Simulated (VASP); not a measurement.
# CuNiAu (P3m1) in VASP: relaxation of cell and atoms with PBE

Aim: the relaxation of cell and atoms of CuNiAu with PBE.

All numbers are computed with VASP 6.6.1; they aren't measurements. Logs are shortened: lines on timing, memory, paths and dates and some standing lists are left out, and cuts for length are marked.

### 1 The cell of the first run

The structure is trigonal, space group P3m1 (No. 156). Conventional cell: a = 2.746 Å, b = 2.746 Å, c = 6.341 Å, α = 90.00°, β = 90.00°, γ = 120.00°. Within 3.3 Å of Cu (site symmetry 3m) lie 3 Ni at 2.48 Å and 3 Au at 2.74 Å and 6 Cu at 2.75 Å. Within 3.3 Å of Ni (site symmetry 3m) lie 3 Cu at 2.48 Å and 3 Au at 2.71 Å and 6 Ni at 2.75 Å. Within 3.6 Å of Au (site symmetry 3m) lie 3 Ni at 2.71 Å and 3 Cu at 2.74 Å and 6 Au at 2.75 Å.

### 2 Relaxation of cell and atoms, PBE

INCAR

```
SYSTEM = CuNiAu
  PREC = Accurate
  ENCUT = 600
  EDIFF = 1E-7
  ISMEAR = 0
  SIGMA = 0.1
  LREAL = .False.
  LASPH = .True.
  NELM = 120
  ALGO = Normal
  ISIF = 3
  LWAVE = .False.
  LCHARG = .False.
  GGA = PE
  IBRION = 2
  NSW = 80
  EDIFFG = -0.01
  GGA_COMPAT = .False.
  NELMIN = 4
```

KPOINTS

```
Automatic mesh
0
Gamma
  18 18 8
  0 0 0
```

POSCAR

```
CuNiAu
1.0
    2.7458229106      0.0000000000      0.0000000000
   -1.3729114553      2.3779523948      0.0000000000
    0.0000000000      0.0000000000      6.3409791168
Cu Ni Au
1 1 1
Direct
    0.0000000000      0.0000000000      0.3509230000
    0.6666666667      0.3333333333      0.6512210000
    0.3333333333      0.6666666667      0.9978560000
```

Potentials or basis: VASP PAW PBE potentials, release 64 (Cu, Ni, Au).

Launch:

```sh
cat potpaw_PBE.64/Cu/POTCAR potpaw_PBE.64/Ni/POTCAR potpaw_PBE.64/Au/POTCAR > POTCAR
mpirun -np 1 vasp_std > vasp.out
```

OUTCAR:

```text
SYSTEM = CuNiAu
   PREC = Accurate
   ENCUT = 600
   EDIFF = 1E-7
   ISMEAR = 0
   LREAL = .False.
   LASPH = .True.
   NELM = 120
   ISIF = 3
   GGA = PE
   IBRION = 2
   NSW = 80
   EDIFFG = -0.01
   NELMIN = 4

 ion  position               nearest neighbor table
   1  0.000  0.000  0.351-   2 2.48   2 2.48   2 2.48   3 2.74   3 2.74   3 2.74
   2  0.667  0.333  0.651-   1 2.48   1 2.48   1 2.48   3 2.71   3 2.71   3 2.71
   3  0.333  0.667  0.998-   2 2.71   2 2.71   2 2.71   1 2.74   1 2.74   1 2.74

  LATTYP: Found a hexagonal cell.
 ALAT       =     2.7458229106
 C/A-ratio  =     2.3093183076

  Lattice vectors:

 A1 = (   2.7458229106,   0.0000000000,   0.0000000000)
 A2 = (  -1.3729114553,   2.3779523948,   0.0000000000)
 A3 = (   0.0000000000,   0.0000000000,   6.3409791168)

Analysis of symmetry for initial positions (statically):
=====================================================================
 Subroutine PRICEL returns:
 Original cell was already a primitive cell.

 Routine SETGRP: Setting up the symmetry group for a
 hexagonal supercell.

 Subroutine GETGRP returns: Found  6 space group operations
 (whereof  6 operations were pure point group operations)
 out of a pool of 24 trial point group operations.

The static configuration has the point symmetry C_3v.

Analysis of symmetry for dynamics (positions and initial velocities):
=====================================================================
 Subroutine PRICEL returns:
 Original cell was already a primitive cell.

 Routine SETGRP: Setting up the symmetry group for a
 hexagonal supercell.

 Subroutine GETGRP returns: Found  6 space group operations
 (whereof  6 operations were pure point group operations)
 out of a pool of 24 trial point group operations.

The dynamic configuration has the point symmetry C_3v.

 Subroutine INISYM returns: Found  6 space group operations
 (whereof  6 operations are pure point group operations),
 and found     1 'primitive' translations

----------------------------------------------------------------------------------------

                                     Primitive cell

  volume of cell :      41.4030

  direct lattice vectors                    reciprocal lattice vectors
     2.745822911  0.000000000  0.000000000     0.364189546  0.210264933  0.000000000
    -1.372911455  2.377952395  0.000000000     0.000000000  0.420529865  0.000000000
     0.000000000  0.000000000  6.340979117     0.000000000  0.000000000  0.157704352

  length of vectors
     2.745822911  2.745822911  6.340979117     0.420529865  0.420529865  0.157704352

  position of ions in fractional coordinates (direct lattice)
     0.000000000  0.000000000  0.350923000
     0.666666667  0.333333333  0.651221000
     0.333333333  0.666666667  0.997856000

  ion indices of the primitive-cell ions
   primitive index   ion index
                 1           1
                 2           2
                 3           3

----------------------------------------------------------------------------------------

 KPOINTS: Automatic mesh

Automatic generation of k-mesh.
 Grid dimensions read from file:
 generate k-points for:   18   18    8

 Generating k-lattice:

  Cartesian coordinates                     Fractional coordinates (reciprocal lattice)
     0.020232753  0.011681385  0.000000000     0.055555556  0.000000000  0.000000000
     0.000000000  0.023362770  0.000000000     0.000000000  0.055555556  0.000000000
     0.000000000  0.000000000  0.019713044     0.000000000  0.000000000  0.125000000

  Length of vectors
     0.023362770  0.023362770  0.019713044

  Shift w.r.t. Gamma in fractional coordinates (k-lattice)
     0.000000000  0.000000000  0.000000000

 Subroutine IBZKPT returns following result:
 ===========================================

 Found    266 irreducible k-points:

 Following reciprocal coordinates:
            Coordinates               Weight
  0.000000  0.000000  0.000000      1.000000
  0.055556  0.000000  0.000000      6.000000
  0.111111  0.000000  0.000000      6.000000
  0.166667  0.000000  0.000000      6.000000
  0.222222  0.000000  0.000000      6.000000
  0.277778  0.000000  0.000000      6.000000
[... 16 lines left out ...]
  0.333333  0.111111  0.000000     12.000000
  0.388889  0.111111  0.000000     12.000000
 [... further k-points ...]
   k-points           NKPTS =    266   k-points in BZ     NKDIM =    266   number of bands    NBANDS=     20
   number of dos      NEDOS =    301   number of ions     NIONS =      3
   total plane-waves  NPLWV =  31104
   dimension x,y,z NGX =    24 NGY =   24 NGZ =   54
   dimension x,y,z NGXF=    48 NGYF=   48 NGZF=  108
   ions per type =               1   1   1
   NGX,Y,Z   is equivalent  to a cutoff of  14.53, 14.53, 14.16 a.u.
   NGXF,Y,Z  is equivalent  to a cutoff of  29.06, 29.06, 28.32 a.u.
 SYSTEM =  CuNiAu
   PREC   = accura    normal or accurate (medium, high low for compatibility)
   ISTART =      0    job   : 0-new  1-cont  2-samecut
   ICHARG =      2    charge: 1-file 2-atom 10-const
   ISPIN  =      1    spin polarized calculation?
   LNONCOLLINEAR =      F non collinear calculations
   LSORBIT =      F    spin-orbit coupling
   LASPH  =      T    aspherical Exc in radial PAW
   ENCUT  =  600.0 eV  44.10 Ry    6.64 a.u.   5.48  5.48 12.66*2*pi/ulx,y,z
   NELM   =    120;   NELMIN=  4; NELMDL= -5     # of ELM steps
   EDIFF  = 0.1E-06   stopping-criterion for ELM
   LREAL  =      F    real-space projection
   EDIFFG = -.1E-01   stopping-criterion for IOM
   NSW    =     80    number of steps for IOM
   IBRION =      2    ionic relax: 0-MD 1-quasi-New 2-CG
   NFREE  =      1    steps in history (QN), initial steepest desc. (CG)
   ISIF   =      3    stress and relaxation
   ISYM   =      2    0-nonsym 1-usesym 2-fastsym
   POTIM  = 0.5000    time-step for ionic-motion
   TEBEG  =    0.0;   TEEND  =   0.0 temperature during run
   PSTRESS=    0.0 pullay stress
   NELECT =      32.0000    total number of electrons
   NUPDOWN=      -1.0000    fix difference up-down
   EMIN   =  10.00;   EMAX   =-10.00  energy-range for DOS
   EFERMI =   0.00;   METHOD = LEGACY
   ISMEAR =     0;   SIGMA  =   0.10  broadening in eV -4-tet -1-fermi 0-gaus
   EFERMI_NEDOS =   21; number of points for ismear=-14 and -15
   IALGO  =     38    algorithm
   IMIX   =      4    mixing-type and parameters
     AMIX     =   0.40;   BMIX     =  1.00
     AMIX_MAG =   1.60;   BMIX_MAG =  1.00
  volume/ion in A,a.u.               =      13.80        93.13
  Fermi-wavevector in a.u.,A,eV,Ry     =   1.502384  2.839093 30.710477  2.257156
  Thomas-Fermi vector in A             =   2.613631
   LORBIT       =      0    0 simple, 1 ext, 2 COOP (PROOUT), +10 PAW based schemes
   GGA     = PE    functional components
   LHFCALC =     F    Hartree Fock is set to
   AEXX    =    0.0000 exact exchange contribution
   IVDW    =     0    specifies the selected vdW correction
   LEPSILON=     F    determine dielectric tensor
   LRPA    =     F    only Hartree local field effects (RPA)
 conjugate gradient relaxation of ions
 non-spin polarized calculation
 Gauss-broadening in eV      SIGMA  =   0.10
  energy-cutoff  :      600.00
  volume of cell :       41.40
 maximum number of plane-waves:      1417
 NGX is ok and might be reduce to    24
   NGX = 11   NGY = 11   NGZ = 25

--------------------------------------- Ionic step        1  -------------------------------------------

 number of electron      32.0000001 magnetization

 Free energy of the ion-electron system (eV)
  ---------------------------------------------------
  ext. energy  EPLUGINS =         0.00000000
  ---------------------------------------------------
  free energy    TOTEN  =       -12.08614092 eV

  energy without entropy =      -12.07595032  energy(sigma->0) =      -12.08104562

------------------------ aborting loop because EDIFF is reached ----------------------------------------

  FORCE on cell =-STRESS in cart. coord.  units (eV):
  Direction    XX          YY          ZZ          XY          YZ          ZX
  --------------------------------------------------------------------------------------
  -------------------------------------------------------------------------------------
  Total        0.2558545      0.2558545      0.3742297      0.0000000      0.0000000      0.0000000
  in kB        9.9008293      9.9008293     14.4816112      0.0000000      0.0000000      0.0000000
  external PRESSURE =      11.4277566 kB  Pullay stress =       0.0000000 kB

 VOLUME and BASIS-vectors are now :
 -----------------------------------------------------------------------------
  energy-cutoff  :      600.00
  volume of cell :       41.40
      direct lattice vectors                 reciprocal lattice vectors
     2.745822911  0.000000000  0.000000000     0.364189546  0.210264933  0.000000000
    -1.372911455  2.377952395  0.000000000     0.000000000  0.420529865  0.000000000
     0.000000000  0.000000000  6.340979117     0.000000000  0.000000000  0.157704352
[... 75 lines left out ...]
 POSITION                                       TOTAL-FORCE (eV/Angst)
 -----------------------------------------------------------------------------------
      2.75185      0.00000      2.23176        -0.000000     -0.000000     -0.007128
      1.37593      0.79439      4.14354         0.000000     -0.000000      0.021080
     -0.00000      1.58878      6.34740        -0.000000      0.000000     -0.013952
 -----------------------------------------------------------------------------------
    total drift:                               -0.000000     -0.000000     -0.000124

  FREE ENERGIE OF THE ION-ELECTRON SYSTEM (eV)
  ---------------------------------------------------
  free  energy   TOTEN  =       -12.0873209779 eV

  energy  without entropy=      -12.0770094132  energy(sigma->0) =      -12.08216520

--------------------------------------- Ionic step        4  -------------------------------------------

 number of electron      31.9999998 magnetization

 Free energy of the ion-electron system (eV)
  ---------------------------------------------------
  ext. energy  EPLUGINS =         0.00000000
  ---------------------------------------------------
  free energy    TOTEN  =       -12.08739787 eV

  energy without entropy =      -12.07710279  energy(sigma->0) =      -12.08225033

 E-fermi :   8.1646     XC(G=0): -12.5709

 val. band max:        8.1632174330   @ k =   0.3333   0.1111   0.1250
 cond. band min:       8.1742565459   @ k =   0.4444   0.0556   0.3750
 fundamental gap:      0.0110391129
 Fermi energy:         8.1645999053

 k-point     1 :       0.0000    0.0000    0.0000
  band No.  band energies     occupation
      1      -1.3006      2.00000
      2       1.0966      2.00000
      3       3.3498      2.00000
      4       3.3498      2.00000
      5       3.4945      2.00000
      6       4.5899      2.00000
[... 12 lines left out ...]
     19      17.6427      0.00000
     20      18.2926      0.00000
[... 507 lines left out ...]
 k-point    24 :       0.3889    0.1111    0.0000
  band No.  band energies     occupation
      1       1.2167      2.00000
      2       2.0370      2.00000
      3       3.3686      2.00000
      4       4.1096      2.00000
      5       4.4564      2.00000
      6       4.9831      2.00000
[... 12 lines left out ...]
     19      12.3654      0.00000
     20      14.9501      0.00000

 [... further k-points ...]

------------------------ aborting loop because EDIFF is reached ----------------------------------------

  FORCE on cell =-STRESS in cart. coord.  units (eV):
  Direction    XX          YY          ZZ          XY          YZ          ZX
  --------------------------------------------------------------------------------------
  -------------------------------------------------------------------------------------
  Total       -0.0288000     -0.0288000      0.0105007      0.0000000      0.0000000      0.0000000
  in kB       -1.1062042     -1.1062042      0.4033319      0.0000000      0.0000000      0.0000000
  external PRESSURE =      -0.6030255 kB  Pullay stress =       0.0000000 kB

 VOLUME and BASIS-vectors are now :
 -----------------------------------------------------------------------------
  energy-cutoff  :      600.00
  volume of cell :       41.71
      direct lattice vectors                 reciprocal lattice vectors
     2.750521386  0.000000000 -0.000000000     0.363567433  0.209905755  0.000000000
    -1.375260693  2.382021394  0.000000000     0.000000000  0.419811511  0.000000000
    -0.000000000  0.000000000  6.366585135     0.000000000  0.000000000  0.157070074

 POSITION                                       TOTAL-FORCE (eV/Angst)
 -----------------------------------------------------------------------------------
     -1.37526      2.38202      2.23326         0.000000     -0.000000     -0.000449
      1.37526      0.79401      4.14791        -0.000000      0.000000      0.007785
     -0.00000      1.58801      6.35200         0.000000      0.000000     -0.007336
 -----------------------------------------------------------------------------------
    total drift:                               -0.000000     -0.000000     -0.000300

  FREE ENERGIE OF THE ION-ELECTRON SYSTEM (eV)
  ---------------------------------------------------
  free  energy   TOTEN  =       -12.0873978695 eV

  energy  without entropy=      -12.0771027883  energy(sigma->0) =      -12.08225033

 reached required accuracy - stopping structural energy minimisation
```

It took 17 min on 1 thread of Oxide Virtual Turin-like, shared host; peak memory 0.43 GiB.

What came out:

```
Free energy                           : -12.0874 eV
Relaxed volume                        : 13.90 Å³/atom
Relaxed cell                          : a = 2.751 Å, b = 2.751 Å, c = 6.367 Å, α = 90.00°, β = 90.00°, γ = 120.00°
Space group after relaxing (to 0.1 Å) : P3m1 (No. 156)
Energy gained by relaxing             : 0.4 meV/atom
Ionic steps                           : 4
Pressure after relaxing               : -0.1 GPa
Largest force after relaxing          : 0.008 eV/Å
Band gap on the k mesh                : zero (bands 16 and 17 overlap by 3.75 eV)
```

Forces on the atoms (eV/Å):
```
Cu   0.000  0.000  0.000
Ni   0.000  0.000  0.008
Au   0.000  0.000 -0.007
```

Stress tensor (GPa, compression positive):
```
-0.11  0.00  0.00
 0.00 -0.11  0.00
 0.00  0.00  0.04
```

The path:
| step | energy change (eV) | largest force (eV/Å) | pressure (GPa) | volume (Å³) |
| --- | --- | --- | --- | --- |
| 1 | 0.0000 | 0.0344 | 1.14 | 41.40 |
| 2 | -0.0003 | 0.0158 | -1.02 | 42.00 |
| 3 | -0.0012 | 0.0211 | -0.04 | 41.72 |
| 4 | -0.0013 | 0.0078 | -0.06 | 41.71 |

Final structure:
```yaml
crystal:
  lattice:
    - [2.75052, 0.00000, 0.00000]
    - [-1.37526, 2.38202, 0.00000]
    - [0.00000, 0.00000, 6.36659]
  atoms:
    - { symbol: Cu, position: [0.00000, 0.00000, 0.35078] }
    - { symbol: Ni, position: [0.66667, 0.33333, 0.65151] }
    - { symbol: Au, position: [0.33333, 0.66667, 0.99771] }
```

Caveat: spin-orbit coupling is left out, which moves the levels of the heavy elements. Spin polarisation is off, so any magnetic state and its effect on volume and gap are missing.
